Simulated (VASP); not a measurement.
# LiTaO3 (R3c) in VASP: relaxation of cell and atoms with PBEsol

Aim: the relaxation of cell and atoms of LiTaO3 with PBEsol.

Everything below comes from runs of VASP 6.6.1. Logs are shortened: lines on timing, memory, paths and dates and some standing lists are left out, and cuts for length are marked.

## (1) The cell of the first run

The structure is trigonal, space group R3c (No. 161). The conventional cell has a = 5.154 Å, b = 5.154 Å, c = 13.783 Å, α = 90.00°, β = 90.00°, γ = 120.00°. Li (site symmetry 3) has 6 O at 2.05 to 2.29 Å within 2.7 Å. Within 2.5 Å of Ta (site symmetry 3) lie 6 O at 1.92 to 2.06 Å. Within 2.5 Å of O (site symmetry 1) lie 2 Ta at 1.92 to 2.06 Å and 2 Li at 2.05 to 2.29 Å.

## (2) Relaxation of cell and atoms, PBEsol

Input file INCAR:

```
SYSTEM = LiTaO3
PREC = Accurate ; ENCUT = 750
EDIFF = 1E-7 ; ISMEAR = -1
SIGMA = 0.02 ; LREAL = .FALSE.
LASPH = .TRUE. ; NELM = 120
ALGO = Normal ; ISIF = 3
LWAVE = .FALSE. ; LCHARG = .FALSE.
GGA = PS ; IBRION = 2
NSW = 80 ; EDIFFG = -0.01
GGA_COMPAT = .FALSE. ; NELMIN = 4
```

Input file KPOINTS:

```
Automatic mesh
0
G
  5 5 5
  0 0 0
```

Input file POSCAR:

```
LiTaO3
1.0
    2.5770000000      1.4878316437      4.5943333333
   -2.5770000000      1.4878316437      4.5943333333
    0.0000000000     -2.9756632874      4.5943333333
Li Ta O
2 2 6
Direct
    0.2824817825      0.2824817825      0.2824817825
    0.7824817825      0.7824817825      0.7824817825
   -0.0003700361     -0.0003700361     -0.0003700361
    0.4996299639      0.4996299639      0.4996299639
    0.1193678858      0.3634261099      0.7261942580
    0.7261942580      0.1193678858      0.3634261099
    0.3634261099      0.7261942580      0.1193678858
    0.2261942580      0.8634261099      0.6193678858
    0.8634261099      0.6193678858      0.2261942580
    0.6193678858      0.2261942580      0.8634261099
```

Potentials or basis: VASP PAW PBE potentials, release 64 (Li_sv, Ta_pv, O).

Started as:

```bash
$ cat potpaw_PBE.64/Li_sv/POTCAR potpaw_PBE.64/Ta_pv/POTCAR potpaw_PBE.64/O/POTCAR > POTCAR
$ mpirun -np 1 vasp_std > vasp.out
```

OUTCAR:

```text
SYSTEM = LiTaO3
   PREC = Accurate
   ENCUT = 750
   EDIFF = 1E-7
   ISMEAR = -1
   LREAL = .FALSE.
   LASPH = .TRUE.
   NELM = 120
   ISIF = 3
   GGA = PS
   IBRION = 2
   NSW = 80
   EDIFFG = -0.01
   NELMIN = 4

 ion  position               nearest neighbor table
   1  0.282  0.282  0.282-   8 2.05  10 2.05   9 2.05   4 2.99   3 3.06   3 3.06   3 3.06
   2  0.782  0.782  0.782-   7 2.05   6 2.05   5 2.05   3 2.99   4 3.06   4 3.06   4 3.06
   3  1.000  1.000  1.000-   5 1.92   6 1.92   7 1.92   9 2.06   8 2.06  10 2.06   2 2.99   1 3.06
                             1 3.06   1 3.06
   4  0.500  0.500  0.500-   9 1.92  10 1.92   8 1.92   5 2.06   7 2.06   6 2.06   1 2.99   2 3.06
                             2 3.06   2 3.06
   5  0.119  0.363  0.726-   3 1.92   2 2.05   4 2.06
   6  0.726  0.119  0.363-   3 1.92   2 2.05   4 2.06
   7  0.363  0.726  0.119-   3 1.92   2 2.05   4 2.06
   8  0.226  0.863  0.619-   4 1.92   1 2.05   3 2.06
   9  0.863  0.619  0.226-   4 1.92   1 2.05   3 2.06
  10  0.619  0.226  0.863-   4 1.92   1 2.05   3 2.06

  LATTYP: Found a trigonal (rhomboedric) cell.
 ALAT       =     5.4737985693
 COS(alpha) =     0.5567168643

  Lattice vectors:

 A1 = (   2.5770000000,   1.4878316437,   4.5943333333)
 A2 = (  -2.5770000000,   1.4878316437,   4.5943333333)
 A3 = (   0.0000000000,  -2.9756632874,   4.5943333333)

Analysis of symmetry for initial positions (statically):
=====================================================================
 Subroutine PRICEL returns:
 Original cell was already a primitive cell.

 Routine SETGRP: Setting up the symmetry group for a
 trigonal (rhombohedral) supercell.

 Subroutine GETGRP returns: Found  6 space group operations
 (whereof  3 operations were pure point group operations)
 out of a pool of 12 trial point group operations.

The static configuration has the point symmetry C_3 .
 The point group associated with its full space group is C_3v.

Analysis of symmetry for dynamics (positions and initial velocities):
=====================================================================
 Subroutine PRICEL returns:
 Original cell was already a primitive cell.

 Routine SETGRP: Setting up the symmetry group for a
 trigonal (rhombohedral) supercell.

 Subroutine GETGRP returns: Found  6 space group operations
 (whereof  3 operations were pure point group operations)
 out of a pool of 12 trial point group operations.

The dynamic configuration has the point symmetry C_3 .
 The point group associated with its full space group is C_3v.

 Subroutine INISYM returns: Found  6 space group operations
 (whereof  3 operations are pure point group operations),
 and found     1 'primitive' translations

----------------------------------------------------------------------------------------

                                     Primitive cell

  volume of cell :     105.6920

  direct lattice vectors                    reciprocal lattice vectors
     2.577000000  1.487831644  4.594333333     0.194024059  0.112019843  0.072553145
    -2.577000000  1.487831644  4.594333333    -0.194024059  0.112019843  0.072553145
     0.000000000 -2.975663287  4.594333333     0.000000000 -0.224039685  0.072553145

  length of vectors
     5.473798569  5.473798569  5.473798569     0.235494670  0.235494670  0.235494670

  position of ions in fractional coordinates (direct lattice)
     0.282481782  0.282481782  0.282481782
     0.782481782  0.782481782  0.782481782
     0.999629964  0.999629964  0.999629964
     0.499629964  0.499629964  0.499629964
     0.119367886  0.363426110  0.726194258
     0.726194258  0.119367886  0.363426110
     0.363426110  0.726194258  0.119367886
     0.226194258  0.863426110  0.619367886
     0.863426110  0.619367886  0.226194258
     0.619367886  0.226194258  0.863426110

  ion indices of the primitive-cell ions
   primitive index   ion index
                 1           1
                 2           2
                 3           3
                 4           4
                 5           5
                 6           6
                 7           7
                 8           8
                 9           9
                10          10

----------------------------------------------------------------------------------------

 KPOINTS: Automatic mesh

Automatic generation of k-mesh.
 Grid dimensions read from file:
 generate k-points for:    5    5    5

 Generating k-lattice:

  Cartesian coordinates                     Fractional coordinates (reciprocal lattice)
     0.038804812  0.022403969  0.014510629     0.200000000  0.000000000  0.000000000
    -0.038804812  0.022403969  0.014510629     0.000000000  0.200000000  0.000000000
     0.000000000 -0.044807937  0.014510629     0.000000000  0.000000000  0.200000000

  Length of vectors
     0.047098934  0.047098934  0.047098934

  Shift w.r.t. Gamma in fractional coordinates (k-lattice)
     0.000000000  0.000000000  0.000000000

 Subroutine IBZKPT returns following result:
 ===========================================

 Found     19 irreducible k-points:

 Following reciprocal coordinates:
            Coordinates               Weight
  0.000000  0.000000  0.000000      1.000000
  0.200000  0.000000 -0.000000      6.000000
  0.400000  0.000000 -0.000000      6.000000
  0.200000  0.200000 -0.000000      6.000000
  0.400000  0.200000 -0.000000     12.000000
 -0.400000  0.200000  0.000000     12.000000
[... 11 lines left out ...]
  0.400000  0.400000  0.400000      2.000000
 -0.400000  0.400000  0.400000      6.000000
   k-points           NKPTS =     19   k-points in BZ     NKDIM =     19   number of bands    NBANDS=     38
   number of dos      NEDOS =    301   number of ions     NIONS =     10
   total plane-waves  NPLWV = 125000
   dimension x,y,z NGX =    50 NGY =   50 NGZ =   50
   dimension x,y,z NGXF=   100 NGYF=  100 NGZF=  100
   ions per type =               2   2   6
   NGX,Y,Z   is equivalent  to a cutoff of  15.19, 15.19, 15.19 a.u.
   NGXF,Y,Z  is equivalent  to a cutoff of  30.37, 30.37, 30.37 a.u.
 SYSTEM =  LiTaO3
   PREC   = accura    normal or accurate (medium, high low for compatibility)
   ISTART =      0    job   : 0-new  1-cont  2-samecut
   ICHARG =      2    charge: 1-file 2-atom 10-const
   ISPIN  =      1    spin polarized calculation?
   LNONCOLLINEAR =      F non collinear calculations
   LSORBIT =      F    spin-orbit coupling
   LASPH  =      T    aspherical Exc in radial PAW
   ENCUT  =  750.0 eV  55.12 Ry    7.42 a.u.  12.22 12.22 12.22*2*pi/ulx,y,z
   NELM   =    120;   NELMIN=  4; NELMDL= -5     # of ELM steps
   EDIFF  = 0.1E-06   stopping-criterion for ELM
   LREAL  =      F    real-space projection
   EDIFFG = -.1E-01   stopping-criterion for IOM
   NSW    =     80    number of steps for IOM
   IBRION =      2    ionic relax: 0-MD 1-quasi-New 2-CG
   NFREE  =      1    steps in history (QN), initial steepest desc. (CG)
   ISIF   =      3    stress and relaxation
   ISYM   =      2    0-nonsym 1-usesym 2-fastsym
   POTIM  = 0.5000    time-step for ionic-motion
   TEBEG  =    0.0;   TEEND  =   0.0 temperature during run
   PSTRESS=    0.0 pullay stress
   NELECT =      64.0000    total number of electrons
   NUPDOWN=      -1.0000    fix difference up-down
   EMIN   =  10.00;   EMAX   =-10.00  energy-range for DOS
   EFERMI =   0.00;   METHOD = LEGACY
   ISMEAR =    -1;   SIGMA  =   0.02  broadening in eV -4-tet -1-fermi 0-gaus
   EFERMI_NEDOS =   21; number of points for ismear=-14 and -15
   IALGO  =     38    algorithm
   IMIX   =      4    mixing-type and parameters
     AMIX     =   0.40;   BMIX     =  1.00
     AMIX_MAG =   1.60;   BMIX_MAG =  1.00
  volume/ion in A,a.u.               =      10.57        71.32
  Fermi-wavevector in a.u.,A,eV,Ry     =   1.385014  2.617297 26.099564  1.918264
  Thomas-Fermi vector in A             =   2.509464
   LORBIT       =      0    0 simple, 1 ext, 2 COOP (PROOUT), +10 PAW based schemes
   GGA     = PS    functional components
   LHFCALC =     F    Hartree Fock is set to
   AEXX    =    0.0000 exact exchange contribution
   IVDW    =     0    specifies the selected vdW correction
   LEPSILON=     F    determine dielectric tensor
   LRPA    =     F    only Hartree local field effects (RPA)
 conjugate gradient relaxation of ions
 non-spin polarized calculation
  energy-cutoff  :      750.00
  volume of cell :      105.69
 maximum number of plane-waves:      4953
 NGX is ok and might be reduce to    50
   NGX = 25   NGY = 25   NGZ = 25

--------------------------------------- Ionic step        1  -------------------------------------------

 number of electron      63.9999998 magnetization

 Free energy of the ion-electron system (eV)
  ---------------------------------------------------
  ext. energy  EPLUGINS =         0.00000000
  ---------------------------------------------------
  free energy    TOTEN  =       -87.81947726 eV

  energy without entropy =      -87.81947726  energy(sigma->0) =      -87.81947726

------------------------ aborting loop because EDIFF is reached ----------------------------------------

  FORCE on cell =-STRESS in cart. coord.  units (eV):
  Direction    XX          YY          ZZ          XY          YZ          ZX
  --------------------------------------------------------------------------------------
  -------------------------------------------------------------------------------------
  Total       -0.0456042     -0.0456042     -0.0506054     -0.0000000     -0.0000000      0.0000000
  in kB       -0.6913103     -0.6913103     -0.7671243     -0.0000000     -0.0000000      0.0000000
  external PRESSURE =      -0.7165816 kB  Pullay stress =       0.0000000 kB

 VOLUME and BASIS-vectors are now :
 -----------------------------------------------------------------------------
  energy-cutoff  :      750.00
  volume of cell :      105.69
      direct lattice vectors                 reciprocal lattice vectors
     2.577000000  1.487831644  4.594333333     0.194024059  0.112019843  0.072553145
    -2.577000000  1.487831644  4.594333333    -0.194024059  0.112019843  0.072553145
     0.000000000 -2.975663287  4.594333333     0.000000000 -0.224039685  0.072553145
[... 222 lines left out ...]
 -----------------------------------------------------------------------------------
      0.00000      0.00000      3.88967         0.000000     -0.000000      0.000023
      0.00000      0.00000     10.77395         0.000000     -0.000000      0.000023
      0.00000      0.00000     13.75841         0.000000     -0.000000      0.012350
      0.00000      0.00000      6.87414         0.000000     -0.000000      0.012350
     -0.63556     -1.43782      5.55025        -0.018567     -0.007703     -0.004124
      1.56296      0.16850      5.55025         0.015954     -0.012228     -0.004124
     -0.92741      1.26932      5.55025         0.002613      0.019931     -0.004124
     -1.64525     -0.21600      7.84501        -0.002613      0.019931     -0.004124
      0.63556      1.53283      7.84501         0.018567     -0.007703     -0.004124
      1.00969     -1.31682      7.84501        -0.015954     -0.012228     -0.004124
 -----------------------------------------------------------------------------------
    total drift:                                0.000000     -0.000000     -0.000435

  FREE ENERGIE OF THE ION-ELECTRON SYSTEM (eV)
  ---------------------------------------------------
  free  energy   TOTEN  =       -87.8217096883 eV

  energy  without entropy=      -87.8217096883  energy(sigma->0) =      -87.82170969

--------------------------------------- Ionic step        7  -------------------------------------------

 number of electron      63.9999997 magnetization

 Free energy of the ion-electron system (eV)
  ---------------------------------------------------
  ext. energy  EPLUGINS =         0.00000000
  ---------------------------------------------------
  free energy    TOTEN  =       -87.82190620 eV

  energy without entropy =      -87.82190620  energy(sigma->0) =      -87.82190620

 E-fermi :   2.2253     XC(G=0): -11.1353

 val. band max:        1.6601143531   @ k =   0.2000   0.2000   0.2000
 cond. band min:       5.3679650532   @ k =   0.0000   0.0000   0.0000
 fundamental gap:      3.7078507001
 Fermi energy:         2.2252973737

 k-point     1 :       0.0000    0.0000    0.0000
  band No.  band energies     occupation
      1     -40.2177      2.00000
      2     -40.2145      2.00000
      3     -31.9621      2.00000
      4     -31.9621      2.00000
      5     -31.9348      2.00000
      6     -31.8457      2.00000
[... 790 lines left out ...]
 POSITION                                       TOTAL-FORCE (eV/Angst)
 -----------------------------------------------------------------------------------
      0.00000      0.00000      3.89037        -0.000000      0.000000     -0.000427
      0.00000      0.00000     10.77564        -0.000000      0.000000     -0.000427
      0.00000      0.00000     13.76062        -0.000000      0.000000      0.004986
      0.00000      0.00000      6.87534        -0.000000      0.000000      0.004986
     -0.63922     -1.43827      5.55095         0.002699      0.007464     -0.001520
      1.56519      0.16555      5.55095        -0.007813     -0.001395     -0.001520
     -0.92597      1.27272      5.55095         0.005115     -0.006069     -0.001520
     -1.64556     -0.21196      7.84604        -0.005115     -0.006069     -0.001520
      0.63922      1.53108      7.84604        -0.002699      0.007464     -0.001520
      1.00634     -1.31912      7.84604         0.007813     -0.001395     -0.001520
 -----------------------------------------------------------------------------------
    total drift:                               -0.000000     -0.000000     -0.000166

  FREE ENERGIE OF THE ION-ELECTRON SYSTEM (eV)
  ---------------------------------------------------
  free  energy   TOTEN  =       -87.8219062032 eV

  energy  without entropy=      -87.8219062032  energy(sigma->0) =      -87.82190620

 reached required accuracy - stopping structural energy minimisation
```

It took 19 min on 1 thread of Oxide Virtual Turin-like, shared host; peak memory 0.39 GiB.

What came out:

| Property | Result |
| --- | --- |
| Free energy | -87.8219 eV |
| Relaxed volume | 10.51 Å³/atom |
| Relaxed cell | a = 5.467 Å, b = 5.467 Å, c = 5.467 Å, α = 56.12°, β = 56.12°, γ = 56.12° |
| Space group after relaxing (to 0.1 Å) | R3c (No. 161) |
| Energy gained by relaxing | 0.2 meV/atom |
| Ionic steps | 7 |
| Pressure after relaxing | 0.0 GPa |
| Largest force after relaxing | 0.008 eV/Å |
| Band gap on the k mesh | 3.71 eV (least direct gap 3.73 eV) |

Forces on the atoms (eV/Å):
```
Li   0.000  0.000  0.000
Li   0.000  0.000  0.000
Ta   0.000  0.000  0.005
Ta   0.000  0.000  0.005
O    0.003  0.007 -0.002
O   -0.008 -0.001 -0.002
O    0.005 -0.006 -0.002
O   -0.005 -0.006 -0.002
O   -0.003  0.007 -0.002
O    0.008 -0.001 -0.002
```

Stress tensor (GPa, compression positive):
```
-0.05  0.00  0.00
 0.00 -0.05  0.00
 0.00  0.00  0.07
```

Step by step:
```
step  energy change (eV)  largest force (eV/Å)  pressure (GPa)  volume (Å³)
   1              0.0000                0.0744           -0.07       105.69
   2             -0.0012                0.0289           -0.32       105.62
   3             -0.0013                0.0334           -0.37       105.60
   4             -0.0017                0.0428            0.35       105.17
   5             -0.0017                0.0397            0.16       105.28
   6             -0.0022                0.0205            0.09       105.23
   7             -0.0024                0.0081           -0.01       105.15
```

Final structure:
```xyz
10
Lattice="2.5715 1.4847 4.5902 -2.5715 1.4847 4.5902 0.0000 -2.9693 4.5902" Properties=species:S:1:pos:R:3 pbc="T T T"
Li    0.0000    0.0000    3.8904
Li    0.0000    0.0000   10.7756
Ta    0.0000    0.0000   13.7606
Ta    0.0000    0.0000    6.8753
O    -0.6392   -1.4383    5.5509
O     1.5652    0.1656    5.5509
O    -0.9260    1.2727    5.5509
O    -1.6456   -0.2120    7.8460
O     0.6392    1.5311    7.8460
O     1.0063   -1.3191    7.8460
```

Caveat: the PAW data sets were made with another functional, which shifts forces and pressure a little; spin-orbit coupling is left out, which moves the levels of the heavy elements.
